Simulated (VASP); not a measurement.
Wanted: the native input for a VASP 6.6.1 run.

| Item | Value |
| --- | --- |
| Task | single point |
| Functional | PBE |
| Potentials or basis | VASP PAW PBE potentials, release 64 (Zr_sv, Si) |
| Cutoff | 520 eV |
| k mesh | 16 × 16 × 16 |
| Occupations | gaussian, width 0.1 eV |
| Spin | no spin polarisation |
| Dipole correction | no |
| Further INCAR settings | ALGO = Normal; EDIFF = 1e-07; NBANDS = 17 |

The structure of ZrSi2 lies in POSCAR:

```
ZrSi2
1.0
   -1.6434494215      1.6434494215      4.5867284882
    1.6434494215     -1.6434494215      4.5867284882
    1.6434494215      1.6434494215     -4.5867284882
Zr Si
1 2
Direct
    0.5000000000      0.5000000000      0.0000000000
    0.1898590741      0.1898590741      0.0000000000
    0.8101409259      0.8101409259      0.0000000000
```

The cell was generated, and may not be a known phase.

One way to write it, as run:

INCAR

```
SYSTEM = ZrSi2
PREC     = Accurate       ! precision mode
ENCUT    = 520            ! plane-wave cutoff, eV
EDIFF    = 1E-7           ! SCF threshold, eV
ISMEAR   = 0              ! smearing method
SIGMA    = 0.1            ! smearing width, eV
LREAL    = .False.        ! projectors in reciprocal space
LASPH    = .True.         ! aspherical terms in the spheres
NELM     = 80             ! most SCF steps
ALGO     = Normal         ! electronic algorithm
ISIF     = 2              ! what is computed and relaxed
LWAVE    = .False.        ! write WAVECAR
LCHARG   = .False.        ! write CHGCAR
GGA      = PE             ! functional
NBANDS   = 17             ! bands
```

KPOINTS

```
regular mesh
0
Gamma
  16 16 16
  0 0 0
```

Potentials or basis: VASP PAW PBE potentials, release 64 (Zr_sv, Si).

The run is started by

```sh
$ cat potpaw_PBE.64/Zr_sv/POTCAR potpaw_PBE.64/Si/POTCAR > POTCAR
$ mpirun -np 1 vasp_std > vasp.out
```

Results of the run:

```json
{
 "Pressure": "0.0 GPa",
 "Band gap on the k mesh": "zero (bands 10 and 11 overlap by 1.44 eV)"
}
```

It took 7.3 min on 1 thread of AMD EPYC 7R13 Processor (Zen 3) (shared host), peak memory 0.42 GiB.
